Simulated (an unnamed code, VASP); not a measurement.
**Two plane-wave programs on CeC**

```xyz
4
Lattice="0.0000 2.7462 2.7462 2.7462 0.0000 2.7462 5.4923 5.4923 0.0000" Properties=species:S:1:pos:R:3 pbc="T T T"
Ce    0.0000    0.0000    0.0000
Ce    2.7462    2.7462    0.0000
C     1.3731    1.3731    1.3731
C     4.1192    4.1192    1.3731
```

Alike in both runs: task single point; functional PBE; k mesh 8 × 8 × 8; occupations gaussian, width 0.05 eV; no spin polarisation.

```csv
,VASP,unnamed code
version,VASP 6.6.1,unnamed code
potentials or method,"VASP PAW PBE potentials, release 64 (Ce, C)","scalar-relativistic, plane waves, PAW"
plane-wave cutoff (eV),520,420
valence electrons in the cell,32,32
```

|  | VASP | unnamed code | unnamed code less VASP |
| --- | --- | --- | --- |
| gap on the k mesh at the Fermi level (eV) | 0.16 | 0.16 | +0.001 |
| least direct gap on the mesh (eV) | 0.57 | 0.58 | +0.005 |
| pressure (GPa) | -0.1 | -0.1 | 0.00 |

Spin-orbit coupling is off throughout.

Run times:

- unnamed code: 7.9 s of wall time on 2 threads of an Arm Neoverse V2, started by `dft run input.yaml --threads 2 --pin off --max-ram 2662MiB --backend cpu --events-out ev --progress --plain --runs-dir out`.

Each run was timed once on a shared host, so it is rough. A time includes anything else that the run computed. The unnamed code was a development build.
